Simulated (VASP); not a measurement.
# Al2Au (Fm-3m) in VASP: single point with PBE

Aim: the single point of Al2Au with PBE.

All numbers are computed with VASP 6.6.1; they aren't measurements. Logs are shortened: lines on timing, memory, paths and dates and some standing lists are left out, and cuts for length are marked.

## Step 1: The cell of the first run

It takes space group Fm-3m (No. 225, cubic). The conventional cell has a = 6.061 Å, b = 6.061 Å, c = 6.061 Å, α = 90.00°, β = 90.00°, γ = 90.00°. Al (site symmetry -43m) has 4 Au at 2.62 Å and 6 Al at 3.03 Å within 3.5 Å. Au (site symmetry m-3m) has 8 Al at 2.62 Å within 3.5 Å.

## Step 2: Single point, PBE

Contents of INCAR:

```
PREC = Accurate ; ENCUT = 500
EDIFF = 1E-6 ; ISMEAR = 0
SIGMA = 0.1 ; LREAL = F
LASPH = T ; NELM = 120
ALGO = Normal ; ISIF = 2
LWAVE = F ; LCHARG = T
GGA = PE ; LELF = T
LVHAR = T ; NBANDS = 16
GGA_COMPAT = F
```

Contents of KPOINTS:

```
regular mesh
0
Gamma
  12 12 12
```

Contents of POSCAR:

```
Al2Au
1.0
    0.0000000000      3.0304391177      3.0304391177
    3.0304391177      0.0000000000      3.0304391177
    3.0304391177      3.0304391177      0.0000000000
Al Au
2 1
Direct
    0.2500000000      0.2500000000      0.2500000000
    0.7500000000      0.7500000000      0.7500000000
    0.0000000000      0.0000000000      0.0000000000
```

Potentials or basis: VASP PAW PBE potentials, release 64 (Al, Au).

Launch:

```bash
$ cat potpaw_PBE.64/Al/POTCAR potpaw_PBE.64/Au/POTCAR > POTCAR
$ mpirun -np 1 vasp_std > vasp.out
```

OUTCAR:

```text
PREC = Accurate
   ENCUT = 500
   EDIFF = 1E-6
   ISMEAR = 0
   LREAL = F
   LASPH = T
   NELM = 120
   ISIF = 2
   GGA = PE

 ion  position               nearest neighbor table
   1  0.250  0.250  0.250-   3 2.62   3 2.62   3 2.62   3 2.62   2 3.03   2 3.03   2 3.03   2 3.03
                             2 3.03   2 3.03
   2  0.750  0.750  0.750-   3 2.62   3 2.62   3 2.62   3 2.62   1 3.03   1 3.03   1 3.03   1 3.03
                             1 3.03   1 3.03
   3  0.000  0.000  0.000-   2 2.62   2 2.62   2 2.62   1 2.62   1 2.62   1 2.62   2 2.62   1 2.62

  LATTYP: Found a face centered cubic cell.
 ALAT       =     6.0608782354

  Lattice vectors:

 A1 = (   0.0000000000,   3.0304391177,   3.0304391177)
 A2 = (   3.0304391177,   0.0000000000,   3.0304391177)
 A3 = (   3.0304391177,   3.0304391177,   0.0000000000)

Analysis of symmetry for initial positions (statically):
=====================================================================
 Subroutine PRICEL returns:
 Original cell was already a primitive cell.

 Routine SETGRP: Setting up the symmetry group for a
 face centered cubic supercell.

 Subroutine GETGRP returns: Found 48 space group operations
 (whereof 48 operations were pure point group operations)
 out of a pool of 48 trial point group operations.

The static configuration has the point symmetry O_h .

Analysis of symmetry for dynamics (positions and initial velocities):
=====================================================================
 Subroutine PRICEL returns:
 Original cell was already a primitive cell.

 Routine SETGRP: Setting up the symmetry group for a
 face centered cubic supercell.

 Subroutine GETGRP returns: Found 48 space group operations
 (whereof 48 operations were pure point group operations)
 out of a pool of 48 trial point group operations.

The dynamic configuration has the point symmetry O_h .

 Subroutine INISYM returns: Found 48 space group operations
 (whereof 48 operations are pure point group operations),
 and found     1 'primitive' translations

----------------------------------------------------------------------------------------

                                     Primitive cell

  volume of cell :      55.6604

  direct lattice vectors                    reciprocal lattice vectors
     0.000000000  3.030439118  3.030439118    -0.164992590  0.164992590  0.164992590
     3.030439118  0.000000000  3.030439118     0.164992590 -0.164992590  0.164992590
     3.030439118  3.030439118  0.000000000     0.164992590  0.164992590 -0.164992590

  length of vectors
     4.285688100  4.285688100  4.285688100     0.285775549  0.285775549  0.285775549

  position of ions in fractional coordinates (direct lattice)
     0.250000000  0.250000000  0.250000000
     0.750000000  0.750000000  0.750000000
     0.000000000  0.000000000  0.000000000

  ion indices of the primitive-cell ions
   primitive index   ion index
                 1           1
                 2           2
                 3           3

----------------------------------------------------------------------------------------

 KPOINTS: regular mesh

Automatic generation of k-mesh.
 Grid dimensions read from file:
 generate k-points for:   12   12   12

 Generating k-lattice:

  Cartesian coordinates                     Fractional coordinates (reciprocal lattice)
    -0.013749383  0.013749383  0.013749383     0.083333333  0.000000000  0.000000000
     0.013749383 -0.013749383  0.013749383     0.000000000  0.083333333  0.000000000
     0.013749383  0.013749383 -0.013749383     0.000000000  0.000000000  0.083333333

  Length of vectors
     0.023814629  0.023814629  0.023814629

  Shift w.r.t. Gamma in fractional coordinates (k-lattice)
     0.000000000  0.000000000  0.000000000

 Subroutine IBZKPT returns following result:
 ===========================================

 Found     72 irreducible k-points:

 Following reciprocal coordinates:
            Coordinates               Weight
  0.000000  0.000000  0.000000      1.000000
  0.083333  0.000000  0.000000      8.000000
  0.166667  0.000000  0.000000      8.000000
  0.250000  0.000000  0.000000      8.000000
  0.333333  0.000000  0.000000      8.000000
  0.416667  0.000000  0.000000      8.000000
[... 16 lines left out ...]
  0.500000  0.166667  0.000000     24.000000
 -0.416667  0.166667  0.000000     24.000000
 [... further k-points ...]
   k-points           NKPTS =     72   k-points in BZ     NKDIM =     72   number of bands    NBANDS=     16
   number of dos      NEDOS =    301   number of ions     NIONS =      3
   total plane-waves  NPLWV =  32768
   dimension x,y,z NGX =    32 NGY =   32 NGZ =   32
   dimension x,y,z NGXF=    64 NGYF=   64 NGZF=   64
   ions per type =               2   1
   NGX,Y,Z   is equivalent  to a cutoff of  12.41, 12.41, 12.41 a.u.
   NGXF,Y,Z  is equivalent  to a cutoff of  24.83, 24.83, 24.83 a.u.
 SYSTEM =  unknown system
   PREC   = accura    normal or accurate (medium, high low for compatibility)
   ISTART =      0    job   : 0-new  1-cont  2-samecut
   ICHARG =      2    charge: 1-file 2-atom 10-const
   ISPIN  =      1    spin polarized calculation?
   LNONCOLLINEAR =      F non collinear calculations
   LSORBIT =      F    spin-orbit coupling
   LASPH  =      T    aspherical Exc in radial PAW
   ENCUT  =  500.0 eV  36.75 Ry    6.06 a.u.   7.81  7.81  7.81*2*pi/ulx,y,z
   NELM   =    120;   NELMIN=  2; NELMDL= -5     # of ELM steps
   EDIFF  = 0.1E-05   stopping-criterion for ELM
   LREAL  =      F    real-space projection
   EDIFFG = 0.1E-04   stopping-criterion for IOM
   NSW    =      0    number of steps for IOM
   IBRION =     -1    ionic relax: 0-MD 1-quasi-New 2-CG
   NFREE  =      0    steps in history (QN), initial steepest desc. (CG)
   ISIF   =      2    stress and relaxation
   ISYM   =      2    0-nonsym 1-usesym 2-fastsym
   POTIM  = 0.5000    time-step for ionic-motion
   TEBEG  =    0.0;   TEEND  =   0.0 temperature during run
   PSTRESS=    0.0 pullay stress
   NELECT =      17.0000    total number of electrons
   NUPDOWN=      -1.0000    fix difference up-down
   EMIN   =  10.00;   EMAX   =-10.00  energy-range for DOS
   EFERMI =   0.00;   METHOD = LEGACY
   ISMEAR =     0;   SIGMA  =   0.10  broadening in eV -4-tet -1-fermi 0-gaus
   EFERMI_NEDOS =   21; number of points for ismear=-14 and -15
   IALGO  =     38    algorithm
   IMIX   =      4    mixing-type and parameters
     AMIX     =   0.40;   BMIX     =  1.00
     AMIX_MAG =   1.60;   BMIX_MAG =  1.00
  volume/ion in A,a.u.               =      18.55       125.21
  Fermi-wavevector in a.u.,A,eV,Ry     =   1.102492  2.083408 16.537736  1.215489
  Thomas-Fermi vector in A             =   2.238936
   LORBIT       =      0    0 simple, 1 ext, 2 COOP (PROOUT), +10 PAW based schemes
   GGA     = PE    functional components
   LHFCALC =     F    Hartree Fock is set to
   AEXX    =    0.0000 exact exchange contribution
   IVDW    =     0    specifies the selected vdW correction
   LEPSILON=     F    determine dielectric tensor
   LRPA    =     F    only Hartree local field effects (RPA)
 non-spin polarized calculation
 Gauss-broadening in eV      SIGMA  =   0.10
  energy-cutoff  :      500.00
  volume of cell :       55.66
 maximum number of plane-waves:      1428
   NGX = 15   NGY = 15   NGZ = 15

 number of electron      17.0000002 magnetization

 Free energy of the ion-electron system (eV)
  ---------------------------------------------------
  ext. energy  EPLUGINS =         0.00000000
  ---------------------------------------------------
  free energy    TOTEN  =       -12.02433951 eV

  energy without entropy =      -12.01968266  energy(sigma->0) =      -12.02201109

 E-fermi :   7.4601     XC(G=0): -10.3951

 val. band max:        7.4396930091   @ k =   0.5000   0.1667   0.0833
 cond. band min:       7.4744819106   @ k =  -0.2500   0.0833   0.0000
 fundamental gap:      0.0347889015
 Fermi energy:         7.4600755225

 k-point     1 :       0.0000    0.0000    0.0000
  band No.  band energies     occupation
      1      -2.8819      2.00000
      2       1.0163      2.00000
      3       1.0163      2.00000
      4       1.0163      2.00000
      5       1.9414      2.00000
      6       1.9414      2.00000
[... 8 lines left out ...]
     15      13.1052      0.00000
     16      13.1052      0.00000

 k-point     2 :       0.0833    0.0000    0.0000
  band No.  band energies     occupation
      1      -2.7927      2.00000
      2       0.9855      2.00000
      3       1.0387      2.00000
      4       1.0387      2.00000
      5       1.9365      2.00000
      6       1.9365      2.00000
[... 8 lines left out ...]
     15      12.8728      0.00000
     16      12.9235      0.00000

 k-point     3 :       0.1667    0.0000    0.0000
  band No.  band energies     occupation
      1      -2.5301      2.00000
      2       0.9078      2.00000
      3       1.0973      2.00000
      4       1.0973      2.00000
      5       1.9294      2.00000
      6       1.9294      2.00000
[... 8 lines left out ...]
     15      12.8597      0.00000
     16      13.0169      0.00000

 k-point     4 :       0.2500    0.0000    0.0000
  band No.  band energies     occupation
      1      -2.1119      2.00000
      2       0.8223      2.00000
      3       1.1673      2.00000
      4       1.1673      2.00000
      5       1.9390      2.00000
      6       1.9390      2.00000
[... 8 lines left out ...]
     15      13.6851      0.00000
     16      13.7677      0.00000
[... 324 lines left out ...]
 k-point    22 :       0.4167    0.1667    0.0000
  band No.  band energies     occupation
      1      -1.0882      2.00000
      2       0.6465      2.00000
      3       1.3061      2.00000
      4       1.3571      2.00000
      5       1.9118      2.00000
      6       2.0901      2.00000
[... 8 lines left out ...]
     15      16.5999      0.00000
     16      16.9465      0.00000

 k-point    23 :       0.5000    0.1667    0.0000
  band No.  band energies     occupation
      1      -0.6515      2.00000
      2       0.7514      2.00000
      3       1.3286      2.00000
      4       1.3795      2.00000
      5       2.0706      2.00000
      6       2.0760      2.00000
[... 8 lines left out ...]
     15      16.4987      0.00000
     16      17.2778      0.00000

 k-point    24 :      -0.4167    0.1667    0.0000
  band No.  band energies     occupation
      1      -0.5855      2.00000
      2       0.8115      2.00000
      3       1.3725      2.00000
      4       1.3832      2.00000
      5       1.9887      2.00000
      6       1.9990      2.00000
[... 8 lines left out ...]
     15      15.5955      0.00000
     16      16.0660      0.00000

 [... further k-points ...]
[... 5 lines left out ...]
  --------------------------------------------------------------------------------------
  -------------------------------------------------------------------------------------
  Total       -0.0770821     -0.0770821     -0.0770821     -0.0000000     -0.0000000     -0.0000000
  in kB       -2.2187975     -2.2187975     -2.2187975     -0.0000000     -0.0000000     -0.0000000
  external PRESSURE =      -2.2187975 kB  Pullay stress =       0.0000000 kB

 VOLUME and BASIS-vectors are now :
 -----------------------------------------------------------------------------
  energy-cutoff  :      500.00
  volume of cell :       55.66
      direct lattice vectors                 reciprocal lattice vectors
     0.000000000  3.030439118  3.030439118    -0.164992590  0.164992590  0.164992590
     3.030439118  0.000000000  3.030439118     0.164992590 -0.164992590  0.164992590
     3.030439118  3.030439118  0.000000000     0.164992590  0.164992590 -0.164992590

 POSITION                                       TOTAL-FORCE (eV/Angst)
 -----------------------------------------------------------------------------------
      1.51522      1.51522      1.51522         0.000000     -0.000000      0.000000
      4.54566      4.54566      4.54566        -0.000000     -0.000000     -0.000000
      0.00000      0.00000      0.00000        -0.000000      0.000000      0.000000
 -----------------------------------------------------------------------------------
    total drift:                                0.000000     -0.000000      0.000000

  FREE ENERGIE OF THE ION-ELECTRON SYSTEM (eV)
  ---------------------------------------------------
  free  energy   TOTEN  =       -12.0243395115 eV

  energy  without entropy=      -12.0196826633  energy(sigma->0) =      -12.02201109
```

Run time: 66 s. Hardware: 1 thread of Intel Xeon 8481C, shared host; peak memory 0.21 GiB.

What came out:

```yaml
Free_energy: -12.0243 eV
Pressure: -0.2 GPa
Band_gap_on_the_k_mesh: zero (an odd number of electrons rules out a gap without spin polarisation)
```

Caveat: spin-orbit coupling is left out, which moves the levels of the heavy elements.

The gap in the log of VASP goes by the Fermi energy; the results here count the filled bands.